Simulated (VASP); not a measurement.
# Cd (Fm-3m) in VASP: notebook

Runs on Cd. Level: PBE. Tasks: electric field gradients.

Everything below comes from runs of VASP 6.6.1. Logs are shortened: lines on timing, memory, paths and dates and some standing lists are left out, and cuts for length are marked.

## (1) The cell of the first run

It takes space group Fm-3m (No. 225, cubic). Conventional cell: a = 4.408 Å, b = 4.408 Å, c = 4.408 Å, α = 90.00°, β = 90.00°, γ = 90.00°. Within 4.1 Å of Cd (site symmetry m-3m) lie 12 Cd at 3.12 Å.

This isn't the form of Cd at room conditions, which is hcp.

## (2) Electric field gradients, PBE (21.41 Å³/atom)

INCAR reads:

```
SYSTEM = Cd
PREC = Accurate
ENCUT = 520
EDIFF = 1E-8
ISMEAR = -1
SIGMA = 0.03
LREAL = .False.
LASPH = .True.
NELM = 80
ALGO = Normal
ISIF = 2
LWAVE = .False.
LCHARG = .False.
GGA = PE
LEFG = .True.
NBANDS = 12
```

KPOINTS reads:

```
Automatic mesh
0
Gamma
  14 14 14
  0 0 0
```

POSCAR reads:

```
Cd
1.0
    0.0000000000      2.2039936252      2.2039936252
    2.2039936252      0.0000000000      2.2039936252
    2.2039936252      2.2039936252      0.0000000000
Cd
1
Direct
    0.0000000000      0.0000000000      0.0000000000
```

Potentials or basis: VASP PAW PBE potentials, release 64 (Cd).

Run with:

```bash
$ cat potpaw_PBE.64/Cd/POTCAR > POTCAR
$ mpirun -np 1 vasp_std > vasp.out
```

OUTCAR:

```text
SYSTEM = Cd
   PREC = Accurate
   ENCUT = 520
   EDIFF = 1E-8
   ISMEAR = -1
   LREAL = .False.
   LASPH = .True.
   NELM = 80
   ISIF = 2
   GGA = PE

 ion  position               nearest neighbor table
   1  0.000  0.000  0.000-

  LATTYP: Found a face centered cubic cell.
 ALAT       =     4.4079872504

  Lattice vectors:

 A1 = (   0.0000000000,   2.2039936252,   2.2039936252)
 A2 = (   2.2039936252,   0.0000000000,   2.2039936252)
 A3 = (   2.2039936252,   2.2039936252,   0.0000000000)

Analysis of symmetry for initial positions (statically):
=====================================================================
 Subroutine PRICEL returns:
 Original cell was already a primitive cell.

 Routine SETGRP: Setting up the symmetry group for a
 face centered cubic supercell.

 Subroutine GETGRP returns: Found 48 space group operations
 (whereof 48 operations were pure point group operations)
 out of a pool of 48 trial point group operations.

The static configuration has the point symmetry O_h .

Analysis of symmetry for dynamics (positions and initial velocities):
=====================================================================
 Subroutine PRICEL returns:
 Original cell was already a primitive cell.

 Routine SETGRP: Setting up the symmetry group for a
 face centered cubic supercell.

 Subroutine GETGRP returns: Found 48 space group operations
 (whereof 48 operations were pure point group operations)
 out of a pool of 48 trial point group operations.

The dynamic configuration has the point symmetry O_h .

 Subroutine INISYM returns: Found 48 space group operations
 (whereof 48 operations are pure point group operations),
 and found     1 'primitive' translations

----------------------------------------------------------------------------------------

                                     Primitive cell

  volume of cell :      21.4122

  direct lattice vectors                    reciprocal lattice vectors
     0.000000000  2.203993625  2.203993625    -0.226860910  0.226860910  0.226860910
     2.203993625  0.000000000  2.203993625     0.226860910 -0.226860910  0.226860910
     2.203993625  2.203993625  0.000000000     0.226860910  0.226860910 -0.226860910

  length of vectors
     3.116917676  3.116917676  3.116917676     0.392934623  0.392934623  0.392934623

  position of ions in fractional coordinates (direct lattice)
     0.000000000  0.000000000  0.000000000

  ion indices of the primitive-cell ions
   primitive index   ion index
                 1           1

----------------------------------------------------------------------------------------

 KPOINTS: Automatic mesh

Automatic generation of k-mesh.
 Grid dimensions read from file:
 generate k-points for:   14   14   14

 Generating k-lattice:

  Cartesian coordinates                     Fractional coordinates (reciprocal lattice)
    -0.016204351  0.016204351  0.016204351     0.071428571  0.000000000  0.000000000
     0.016204351 -0.016204351  0.016204351     0.000000000  0.071428571  0.000000000
     0.016204351  0.016204351 -0.016204351     0.000000000  0.000000000  0.071428571

  Length of vectors
     0.028066759  0.028066759  0.028066759

  Shift w.r.t. Gamma in fractional coordinates (k-lattice)
     0.000000000  0.000000000  0.000000000

 Subroutine IBZKPT returns following result:
 ===========================================

 Found    104 irreducible k-points:

 Following reciprocal coordinates:
            Coordinates               Weight
  0.000000  0.000000  0.000000      1.000000
  0.071429  0.000000  0.000000      8.000000
  0.142857  0.000000  0.000000      8.000000
  0.214286  0.000000  0.000000      8.000000
  0.285714  0.000000  0.000000      8.000000
  0.357143  0.000000  0.000000      8.000000
[... 16 lines left out ...]
  0.214286  0.142857  0.000000     24.000000
  0.285714  0.142857  0.000000     24.000000
 [... further k-points ...]
   k-points           NKPTS =    104   k-points in BZ     NKDIM =    104   number of bands    NBANDS=     12
   number of dos      NEDOS =    301   number of ions     NIONS =      1
   total plane-waves  NPLWV =  13824
   dimension x,y,z NGX =    24 NGY =   24 NGZ =   24
   dimension x,y,z NGXF=    48 NGYF=   48 NGZF=   48
   ions per type =               1
   NGX,Y,Z   is equivalent  to a cutoff of  12.80, 12.80, 12.80 a.u.
   NGXF,Y,Z  is equivalent  to a cutoff of  25.60, 25.60, 25.60 a.u.
 SYSTEM =  Cd
   PREC   = accura    normal or accurate (medium, high low for compatibility)
   ISTART =      0    job   : 0-new  1-cont  2-samecut
   ICHARG =      2    charge: 1-file 2-atom 10-const
   ISPIN  =      1    spin polarized calculation?
   LNONCOLLINEAR =      F non collinear calculations
   LSORBIT =      F    spin-orbit coupling
   LASPH  =      T    aspherical Exc in radial PAW
   ENCUT  =  520.0 eV  38.22 Ry    6.18 a.u.   5.80  5.80  5.80*2*pi/ulx,y,z
   NELM   =     80;   NELMIN=  2; NELMDL= -5     # of ELM steps
   EDIFF  = 0.1E-07   stopping-criterion for ELM
   LREAL  =      F    real-space projection
   EDIFFG = 0.1E-06   stopping-criterion for IOM
   NSW    =      0    number of steps for IOM
   IBRION =     -1    ionic relax: 0-MD 1-quasi-New 2-CG
   NFREE  =      0    steps in history (QN), initial steepest desc. (CG)
   ISIF   =      2    stress and relaxation
   ISYM   =      2    0-nonsym 1-usesym 2-fastsym
   POTIM  = 0.5000    time-step for ionic-motion
   TEBEG  =    0.0;   TEEND  =   0.0 temperature during run
   PSTRESS=    0.0 pullay stress
   NELECT =      12.0000    total number of electrons
   NUPDOWN=      -1.0000    fix difference up-down
   EMIN   =  10.00;   EMAX   =-10.00  energy-range for DOS
   EFERMI =   0.00;   METHOD = LEGACY
   ISMEAR =    -1;   SIGMA  =   0.03  broadening in eV -4-tet -1-fermi 0-gaus
   EFERMI_NEDOS =   21; number of points for ismear=-14 and -15
   IALGO  =     38    algorithm
   IMIX   =      4    mixing-type and parameters
     AMIX     =   0.40;   BMIX     =  1.00
     AMIX_MAG =   1.60;   BMIX_MAG =  1.00
  volume/ion in A,a.u.               =      21.41       144.50
  Fermi-wavevector in a.u.,A,eV,Ry     =   1.349734  2.550628 24.786854  1.821782
  Thomas-Fermi vector in A             =   2.477297
   LORBIT       =      0    0 simple, 1 ext, 2 COOP (PROOUT), +10 PAW based schemes
   GGA     = PE    functional components
[... 5 lines left out ...]
 non-spin polarized calculation
  energy-cutoff  :      520.00
  volume of cell :       21.41
 maximum number of plane-waves:       592
   NGX = 11   NGY = 11   NGZ = 11

 number of electron      12.0000006 magnetization

 Free energy of the ion-electron system (eV)
  ---------------------------------------------------
  ext. energy  EPLUGINS =         0.00000000
  ---------------------------------------------------
  free energy    TOTEN  =        -0.73204392 eV

  energy without entropy =       -0.73162785  energy(sigma->0) =       -0.73183588

 E-fermi :   2.9805     XC(G=0): -11.0888

 val. band max:        2.7478607296   @ k =  -0.3571   0.3571   0.1429
 cond. band min:       3.0057665651   @ k =   0.5000   0.1429   0.0000
 fundamental gap:      0.2579058355
 Fermi energy:         2.9805305320

 k-point     1 :       0.0000    0.0000    0.0000
  band No.  band energies     occupation
      1      -6.2119      2.00000
      2      -6.2119      2.00000
      3      -6.2119      2.00000
      4      -5.9536      2.00000
      5      -5.7391      2.00000
      6      -5.7391      2.00000
      7      16.9439      0.00000
      8      18.1255      0.00000
      9      18.1255      0.00000
     10      18.1255      0.00000
     11      21.5261      0.00000
     12      21.5261      0.00000

 k-point     2 :       0.0714    0.0000    0.0000
  band No.  band energies     occupation
      1      -6.2300      2.00000
      2      -6.1898      2.00000
      3      -6.1898      2.00000
      4      -5.8146      2.00000
      5      -5.7444      2.00000
      6      -5.7444      2.00000
      7      16.0743      0.00000
      8      17.2830      0.00000
      9      17.9161      0.00000
     10      17.9161      0.00000
     11      21.8838      0.00000
     12      21.8839      0.00000
[... 316 lines left out ...]
 k-point    24 :       0.2857    0.1429    0.0000
  band No.  band energies     occupation
      1      -6.4570      2.00000
      2      -6.0905      2.00000
      3      -5.9609      2.00000
      4      -5.9574      2.00000
      5      -5.5457      2.00000
      6      -3.7867      2.00000
      7      10.1405      0.00000
      8      13.8713      0.00000
      9      15.5128      0.00000
     10      15.8717      0.00000
     11      19.0241      0.00000
     12      23.3181      0.00000

 [... further k-points ...]

------------------------ aborting loop because EDIFF is reached ----------------------------------------

  FORCE on cell =-STRESS in cart. coord.  units (eV):
  Direction    XX          YY          ZZ          XY          YZ          ZX
  --------------------------------------------------------------------------------------
  -------------------------------------------------------------------------------------
  Total        0.4764696      0.4764696      0.4764696     -0.0000000      0.0000000      0.0000000
  in kB       35.6520722     35.6520722     35.6520722     -0.0000000      0.0000000      0.0000000
  external PRESSURE =      35.6520722 kB  Pullay stress =       0.0000000 kB

 VOLUME and BASIS-vectors are now :
 -----------------------------------------------------------------------------
  energy-cutoff  :      520.00
  volume of cell :       21.41
      direct lattice vectors                 reciprocal lattice vectors
     0.000000000  2.203993625  2.203993625    -0.226860910  0.226860910  0.226860910
     2.203993625  0.000000000  2.203993625     0.226860910 -0.226860910  0.226860910
     2.203993625  2.203993625  0.000000000     0.226860910  0.226860910 -0.226860910

 POSITION                                       TOTAL-FORCE (eV/Angst)
 -----------------------------------------------------------------------------------
      0.00000      0.00000      0.00000         0.000000      0.000000      0.000000
 -----------------------------------------------------------------------------------
    total drift:                               -0.000000      0.000000     -0.000000

  FREE ENERGIE OF THE ION-ELECTRON SYSTEM (eV)
  ---------------------------------------------------
  free  energy   TOTEN  =        -0.7320439221 eV

  energy  without entropy=       -0.7316278475  energy(sigma->0) =       -0.73183588

 Electric field gradients (V/A^2)
---------------------------------------------------------------------
 ion       V_xx      V_yy      V_zz      V_xy      V_xz      V_yz
---------------------------------------------------------------------
   1      -0.000    -0.000    -0.000     0.001     0.001     0.001
---------------------------------------------------------------------

 Electric field gradients after diagonalization (V/A^2)
 (convention: |V_zz| > |V_xx| > |V_yy|)
----------------------------------------------------------------------
 ion       V_xx      V_yy      V_zz     asymmetry (V_yy - V_xx)/ V_zz
----------------------------------------------------------------------
   1      -0.001    -0.001     0.002       0.000
----------------------------------------------------------------------

           NMR quadrupolar parameters

 Cq : quadrupolar parameter    Cq=e*Q*V_zz/h
 eta: asymmetry parameters     (V_yy - V_xx)/ V_zz
 Q  : nuclear electric quadrupole moment in mb (millibarn)
----------------------------------------------------------------------
 ion       Cq(MHz)       eta       Q (mb)
----------------------------------------------------------------------
   1       0.000       0.000       1.000
----------------------------------------------------------------------
```

Run time: 33 s. Hardware: 1 thread of AMD EPYC 7R13, shared host; peak memory 0.12 GiB.

What came out:

```
Free energy                             : -0.7320 eV
Pressure                                : 3.6 GPa
Band gap on the k mesh                  : zero (bands 6 and 7 overlap by 2.69 eV)
Largest electric field gradient by atom : under 0.05 V/Å² on every atom
```

Levels at points of the mesh, in eV from the Fermi level:
| k point | band 4 | band 5 | band 6 | band 7 | band 8 | band 9 |
| --- | --- | --- | --- | --- | --- | --- |
| (0.00, 0.00, 0.00) | -8.93 | -8.72 | -8.72 | 13.96 | 15.14 | 15.14 |
| (0.50, 0.00, 0.00) | -8.33 | -8.33 | -2.40 | -1.29 | 12.72 | 12.72 |
| (0.50, 0.50, 0.00) | -8.23 | -8.23 | -0.86 | 1.46 | 6.86 | 6.86 |

Caveat: the cell stands under pressure.

## (3) Electric field gradients, PBE (22.08 Å³/atom)

This run uses another cell than the first one, of 22.08 Å³/atom.

INCAR reads:

```
SYSTEM = Cd
  PREC = Accurate
  ENCUT = 520
  EDIFF = 1E-8
  ISMEAR = -1
  SIGMA = 0.03
  LREAL = .False.
  LASPH = .True.
  NELM = 60
  ALGO = Normal
  ISIF = 2
  LWAVE = .False.
  LCHARG = .False.
  GGA = PE
  LEFG = .True.
  NBANDS = 12
```

KPOINTS is that of step 2.

POSCAR reads:

```
Cd
1.0
    0.0000000000      2.2268005103      2.2268005103
    2.2268005103      0.0000000000      2.2268005103
    2.2268005103      2.2268005103      0.0000000000
Cd
1
Direct
    0.0000000000      0.0000000000      0.0000000000
```

Potentials or basis: VASP PAW PBE potentials, release 64 (Cd).

Run with:

```bash
$ cat potpaw_PBE.64/Cd/POTCAR > POTCAR
$ mpirun -np 1 vasp_std > vasp.out
```

OUTCAR:

```text
SYSTEM = Cd
   PREC = Accurate
   ENCUT = 520
   EDIFF = 1E-8
   ISMEAR = -1
   LREAL = .False.
   LASPH = .True.
   NELM = 60
   ISIF = 2
   GGA = PE

 ion  position               nearest neighbor table
   1  0.000  0.000  0.000-

  LATTYP: Found a face centered cubic cell.
 ALAT       =     4.4536010206

  Lattice vectors:

 A1 = (   0.0000000000,   2.2268005103,   2.2268005103)
 A2 = (   2.2268005103,   0.0000000000,   2.2268005103)
 A3 = (   2.2268005103,   2.2268005103,   0.0000000000)

Analysis of symmetry for initial positions (statically):
=====================================================================
 Subroutine PRICEL returns:
 Original cell was already a primitive cell.

 Routine SETGRP: Setting up the symmetry group for a
 face centered cubic supercell.

 Subroutine GETGRP returns: Found 48 space group operations
 (whereof 48 operations were pure point group operations)
 out of a pool of 48 trial point group operations.

The static configuration has the point symmetry O_h .

Analysis of symmetry for dynamics (positions and initial velocities):
=====================================================================
 Subroutine PRICEL returns:
 Original cell was already a primitive cell.

 Routine SETGRP: Setting up the symmetry group for a
 face centered cubic supercell.

 Subroutine GETGRP returns: Found 48 space group operations
 (whereof 48 operations were pure point group operations)
 out of a pool of 48 trial point group operations.

The dynamic configuration has the point symmetry O_h .
[... 159 lines left out ...]
      7      16.6083      0.00000
      8      17.5914      0.00000
      9      17.5914      0.00000
     10      17.5914      0.00000
     11      20.9406      0.00000
     12      20.9406      0.00000
[... 331 lines left out ...]
 k-point    24 :       0.2857    0.1429    0.0000
  band No.  band energies     occupation
      1      -6.5791      2.00000
      2      -6.2372      2.00000
      3      -6.1180      2.00000
      4      -6.1049      2.00000
      5      -5.7302      2.00000
      6      -3.8537      2.00000
      7       9.7590      0.00000
      8      13.4172      0.00000
      9      15.0363      0.00000
     10      15.4204      0.00000
     11      18.4973      0.00000
     12      22.7834      0.00000

 [... further k-points ...]

------------------------ aborting loop because EDIFF is reached ----------------------------------------

  FORCE on cell =-STRESS in cart. coord.  units (eV):
  Direction    XX          YY          ZZ          XY          YZ          ZX
  --------------------------------------------------------------------------------------
  -------------------------------------------------------------------------------------
  Total        0.2410354      0.2410354      0.2410354      0.0000000     -0.0000000      0.0000000
  in kB       17.4870881     17.4870881     17.4870881      0.0000000     -0.0000000      0.0000000
  external PRESSURE =      17.4870881 kB  Pullay stress =       0.0000000 kB

 VOLUME and BASIS-vectors are now :
 -----------------------------------------------------------------------------
  energy-cutoff  :      520.00
  volume of cell :       22.08
      direct lattice vectors                 reciprocal lattice vectors
     0.000000000  2.226800510  2.226800510    -0.224537401  0.224537401  0.224537401
     2.226800510  0.000000000  2.226800510     0.224537401 -0.224537401  0.224537401
     2.226800510  2.226800510  0.000000000     0.224537401  0.224537401 -0.224537401

 POSITION                                       TOTAL-FORCE (eV/Angst)
 -----------------------------------------------------------------------------------
      0.00000      0.00000      0.00000         0.000000      0.000000      0.000000
 -----------------------------------------------------------------------------------
    total drift:                               -0.000000     -0.000000     -0.000000

  FREE ENERGIE OF THE ION-ELECTRON SYSTEM (eV)
  ---------------------------------------------------
  free  energy   TOTEN  =        -0.7430727464 eV

  energy  without entropy=       -0.7426849873  energy(sigma->0) =       -0.74287887

 Electric field gradients (V/A^2)
---------------------------------------------------------------------
 ion       V_xx      V_yy      V_zz      V_xy      V_xz      V_yz
---------------------------------------------------------------------
   1      -0.000    -0.000     0.000     0.000     0.000     0.000
---------------------------------------------------------------------

 Electric field gradients after diagonalization (V/A^2)
 (convention: |V_zz| > |V_xx| > |V_yy|)
----------------------------------------------------------------------
 ion       V_xx      V_yy      V_zz     asymmetry (V_yy - V_xx)/ V_zz
----------------------------------------------------------------------
   1      -0.000    -0.000     0.001       0.000
----------------------------------------------------------------------

           NMR quadrupolar parameters

 Cq : quadrupolar parameter    Cq=e*Q*V_zz/h
 eta: asymmetry parameters     (V_yy - V_xx)/ V_zz
 Q  : nuclear electric quadrupole moment in mb (millibarn)
----------------------------------------------------------------------
 ion       Cq(MHz)       eta       Q (mb)
----------------------------------------------------------------------
   1       0.000       0.000       1.000
----------------------------------------------------------------------
```

OSZICAR:

```text
N       E                     dE             d eps       ncg     rms          rms(c)
DAV:   1     0.725459273496E+02    0.72546E+02   -0.69723E+03  2616   0.994E+02
DAV:   2     0.545089364253E+00   -0.72001E+02   -0.68512E+02  2716   0.239E+02
DAV:   3    -0.785385560318E+00   -0.13305E+01   -0.13299E+01  2956   0.368E+01
DAV:   4    -0.787019357940E+00   -0.16338E-02   -0.16338E-02  2840   0.128E+00
DAV:   5    -0.787023143006E+00   -0.37851E-05   -0.37850E-05  3008   0.614E-02    0.300E+00
DAV:   6    -0.744651044367E+00    0.42372E-01   -0.11596E-01  2996   0.432E+00    0.241E+00
DAV:   7    -0.742811187640E+00    0.18399E-02   -0.11005E-02  2904   0.110E+00    0.120E+00
DAV:   8    -0.743036827250E+00   -0.22564E-03   -0.14345E-03  2696   0.511E-01    0.591E-02
DAV:   9    -0.743067429932E+00   -0.30603E-04   -0.12189E-05  2956   0.330E-02    0.123E-02
DAV:  10    -0.743072881358E+00   -0.54514E-05   -0.41902E-06  2700   0.227E-02    0.131E-03
DAV:  11    -0.743072799838E+00    0.81520E-07   -0.14246E-08  2976   0.128E-03    0.548E-04
DAV:  12    -0.743072738516E+00    0.61322E-07   -0.41287E-09  1624   0.780E-04    0.243E-05
DAV:  13    -0.743072746379E+00   -0.78633E-08   -0.47861E-11  1472   0.792E-05
   1 F= -.74307275E+00 E0= -.74287887E+00  d E =-.387759E-03
```

stdout:

```text
POSCAR found type information on POSCAR Cd
 POSCAR found :  1 types and       1 ions
 scaLAPACK will be used
 LDA part: xc-table for (Slater+PW92), standard interpolation
 POSCAR, INCAR and KPOINTS ok, starting setup
 FFT: planning ... GRIDC
 FFT: planning ... GRID_SOFT
 FFT: planning ... GRID
 WAVECAR not read
 entering main loop
ion   1
```

Wall time 33 s (1 thread of AMD EPYC 7R13, shared host); peak memory 0.12 GiB.

What came out:

```yaml
Free_energy: -0.7431 eV
Pressure: 1.7 GPa
Band_gap_on_the_k_mesh: zero (bands 6 and 7 overlap by 2.74 eV)
Largest_electric_field_gradient_by_atom: under 0.05 V/Å² on every atom
```

[end of part 1 of 2]

The gap in the log of VASP goes by the Fermi energy; the results here count the filled bands.